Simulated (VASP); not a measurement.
## B33N31 (a cell with a defect): relaxation of the atoms with PBEsol

System: B33N31 (a cell with a defect).

```
B N
1.0
     7.21159    0.00000    0.00000
     0.00000    7.21159    0.00000
     0.00000    0.00000    7.21159
B N
33 31
Direct
  0.99613 0.99592 0.00151
  0.99603 0.99579 0.49708
  0.99931 0.50011 0.99615
  0.00272 0.50517 0.50118
  0.49795 0.99931 0.99648
  0.50042 0.00263 0.50169
  0.50314 0.50152 0.99839
  0.49986 0.49532 0.49855
  0.62823 0.62623 0.62713
  0.25004 0.24965 0.99818
  0.24881 0.24990 0.49837
  0.25551 0.74633 0.99764
  0.24864 0.75023 0.50315
  0.74686 0.25168 0.99971
  0.75007 0.24997 0.50060
  0.75694 0.74812 0.00456
  0.74709 0.75167 0.50235
  0.24852 0.00614 0.25253
  0.24727 0.00016 0.74476
  0.25365 0.49440 0.24949
  0.24772 0.50442 0.74886
  0.74778 0.99982 0.24640
  0.74721 0.00234 0.75438
  0.75155 0.49996 0.24894
  0.74863 0.49861 0.75189
  0.00398 0.24953 0.24419
  0.99567 0.24846 0.75473
  0.99857 0.75606 0.24820
  0.00602 0.75031 0.74846
  0.50445 0.24889 0.24688
  0.50379 0.25455 0.74668
  0.50098 0.75166 0.25248
  0.50367 0.74892 0.75170
  0.12530 0.12386 0.12389
  0.12968 0.12495 0.62569
  0.12229 0.62818 0.12434
  0.12478 0.62388 0.62572
  0.62569 0.12707 0.12568
  0.62741 0.12835 0.62631
  0.62810 0.62587 0.12880
  0.36941 0.37353 0.12420
  0.37226 0.37510 0.62289
  0.37282 0.87093 0.12665
  0.37536 0.87642 0.62063
  0.87539 0.37905 0.12180
  0.87854 0.37618 0.62321
  0.87641 0.87469 0.12753
  0.88067 0.87600 0.62379
  0.37278 0.12321 0.37092
  0.37576 0.12510 0.88040
  0.37376 0.62158 0.37400
  0.37571 0.62605 0.87717
  0.87444 0.12528 0.37559
  0.87533 0.12678 0.87105
  0.86958 0.62454 0.37600
  0.87262 0.62284 0.86948
  0.12577 0.37274 0.37640
  0.11996 0.37605 0.87737
  0.12744 0.87213 0.37837
  0.12569 0.87612 0.87166
  0.62990 0.37627 0.37707
  0.62403 0.37953 0.87599
  0.62738 0.87272 0.37843
  0.62840 0.87655 0.87464
```

```json
{
  "Program": "VASP 6.6.1",
  "Task": "relaxation of the atoms",
  "Functional": "PBEsol",
  "Potentials or basis": "VASP PAW PBE potentials, release 64 (B, N)",
  "Cutoff": "520 eV",
  "k mesh": "1 × 1 × 1, shifted",
  "Occupations": "fermi-dirac, width 0.05 eV",
  "Spin": "no spin polarisation",
  "Dipole correction": "no",
  "Charge": "2",
  "Further INCAR settings": "LREAL = Auto; ALGO = Normal; EDIFF = 1e-06; ISYM = 0; IBRION = 2; EDIFFG = -0.03; NSW = 100; NELECT = 252.0"
}
```

```yaml
Energy_gained_by_relaxing: 46.4 meV/atom
Ionic_steps: 14
Largest_force_after_relaxing: 0.023 eV/Å
```

Forces in eV/Å, atoms in the order of the input:
```
B   -0.002 -0.002 -0.004
B    0.003  0.002 -0.005
B    0.006 -0.005  0.004
B    0.011 -0.003 -0.001
B   -0.001  0.001  0.007
B    0.001  0.005  0.003
B   -0.006 -0.001  0.006
B   -0.011  0.007 -0.010
B    0.005  0.005  0.014
B   -0.001  0.002 -0.002
B   -0.002 -0.004 -0.009
B   -0.005 -0.002  0.003
B   -0.001 -0.002 -0.002
B   -0.001  0.003  0.003
B   -0.001  0.000  0.001
B   -0.001 -0.001  0.005
B    0.008 -0.015 -0.009
B    0.001 -0.005  0.006
B    0.002  0.001 -0.001
B   -0.005 -0.001 -0.001
B   -0.005  0.002 -0.001
B    0.002  0.001  0.000
B   -0.004  0.000 -0.007
B    0.001 -0.001 -0.003
B    0.013  0.012 -0.003
B   -0.007 -0.001 -0.003
B    0.003  0.003 -0.003
B    0.009  0.006  0.000
B    0.002 -0.003 -0.004
B   -0.004  0.002  0.000
B    0.003  0.004 -0.002
B    0.000 -0.003  0.001
B   -0.017 -0.016 -0.001
N    0.007 -0.003 -0.007
N   -0.003 -0.001  0.004
N   -0.002  0.004  0.000
N    0.001  0.000  0.000
N   -0.005 -0.001 -0.004
N    0.001 -0.002  0.005
N    0.009  0.003  0.003
N    0.009 -0.004 -0.004
N    0.005  0.009  0.004
N    0.004  0.005  0.001
N    0.004 -0.001  0.003
N   -0.006  0.001 -0.004
N    0.001  0.007  0.009
N   -0.006 -0.010 -0.002
N   -0.007 -0.003  0.005
N    0.006  0.003  0.007
N    0.005 -0.002 -0.006
N   -0.005  0.001 -0.005
N   -0.007 -0.003  0.015
N   -0.014  0.000  0.000
N   -0.008 -0.010  0.000
N    0.007 -0.001 -0.006
N    0.004  0.008  0.008
N   -0.001 -0.001 -0.005
N   -0.001 -0.001 -0.008
N    0.003  0.000  0.001
N   -0.001  0.005  0.001
N    0.005  0.009  0.001
N    0.001  0.008 -0.001
N    0.003 -0.005  0.003
N   -0.002 -0.005  0.001
```

The path:
```csv
step,energy change (eV),largest force (eV/Å),pressure (GPa)
1,0.0000,5.2997,-4.68
2,-0.7331,3.6643,-3.96
3,-2.6081,1.2644,-5.62
4,-2.8231,1.0711,-5.34
5,-2.9119,0.5556,-5.53
6,-2.9482,0.3950,-5.45
7,-2.9612,0.1871,-5.49
8,-2.9678,0.1222,-5.48
9,-2.9685,0.0812,-5.48
10,-2.9705,0.0450,-5.48
11,-2.9705,0.0443,-5.48
12,-2.9712,0.0304,-5.48
13,-2.9712,0.0308,-5.48
14,-2.9716,0.0235,-5.49
```

Final structure:
```
B N
1.0
     7.21159    0.00000    0.00000
     0.00000    7.21159    0.00000
     0.00000    0.00000    7.21159
B N
33 31
Direct
  0.00053 0.00040 0.00004
  0.00251 0.00237 0.49750
  0.00234 0.49788 0.00188
  0.00145 0.50060 0.50019
  0.49796 0.00239 0.00199
  0.50051 0.00173 0.49997
  0.50066 0.50051 0.00107
  0.48663 0.48552 0.48614
  0.62487 0.62451 0.62371
  0.25012 0.25011 0.00002
  0.24814 0.24812 0.49749
  0.24835 0.75265 0.00181
  0.24909 0.74985 0.50012
  0.75275 0.24811 0.00202
  0.75004 0.24875 0.49997
  0.75003 0.74996 0.00114
  0.76414 0.76531 0.48623
  0.25010 0.00036 0.24962
  0.24817 0.00233 0.75226
  0.24829 0.49786 0.24783
  0.24913 0.50047 0.74940
  0.75274 0.00240 0.24769
  0.75020 0.00183 0.74965
  0.74989 0.50048 0.24862
  0.76409 0.48562 0.76399
  0.00053 0.25015 0.24971
  0.00247 0.24817 0.75226
  0.00229 0.75265 0.24783
  0.00157 0.74995 0.74953
  0.49791 0.24807 0.24764
  0.50043 0.24871 0.74957
  0.50059 0.74991 0.24858
  0.48683 0.76525 0.76391
  0.12530 0.12528 0.12489
  0.12532 0.12523 0.62487
  0.12531 0.62525 0.12481
  0.12530 0.62524 0.62485
  0.62535 0.12522 0.12482
  0.62531 0.12525 0.62482
  0.62528 0.62524 0.12483
  0.37513 0.37519 0.12473
  0.37400 0.37369 0.62549
  0.37521 0.87528 0.12487
  0.37443 0.87636 0.62405
  0.87545 0.37522 0.12496
  0.87620 0.37412 0.62407
  0.87547 0.87537 0.12480
  0.87653 0.87666 0.62561
  0.37505 0.12516 0.37459
  0.37511 0.12523 0.87506
  0.37444 0.62581 0.37395
  0.37486 0.62460 0.87532
  0.87558 0.12528 0.37469
  0.87558 0.12533 0.87505
  0.87585 0.62464 0.37425
  0.87603 0.62588 0.87560
  0.12517 0.37522 0.37479
  0.12541 0.37524 0.87497
  0.12539 0.87528 0.37475
  0.12528 0.87528 0.87496
  0.62595 0.37368 0.37350
  0.62452 0.37395 0.87594
  0.62455 0.87658 0.37373
  0.62619 0.87662 0.87598
```

Levels at points of the mesh, in eV from the Fermi level:
| k point | band 122 | band 123 | band 124 | band 125 | band 126 | band 127 | band 128 | band 129 | band 130 | band 131 |
| --- | --- | --- | --- | --- | --- | --- | --- | --- | --- | --- |
| (0.25, 0.25, 0.25) | -1.98 | -1.82 | -1.29 | -1.29 | -0.23 | 0.23 | 0.26 | 4.93 | 5.03 | 5.04 |

Wall time 19 min on 4 MPI ranks on Oxide Virtual Turin-like Processor, with other jobs on the host, peak memory 0.21 GiB a rank.

Caveat: the cell carries a net charge on a neutralising background, which shifts energy and pressure; the cell is charged against a uniform background, so pressure and absolute levels hang on convention; the PAW data sets were made with another functional, which shifts forces and pressure a little.
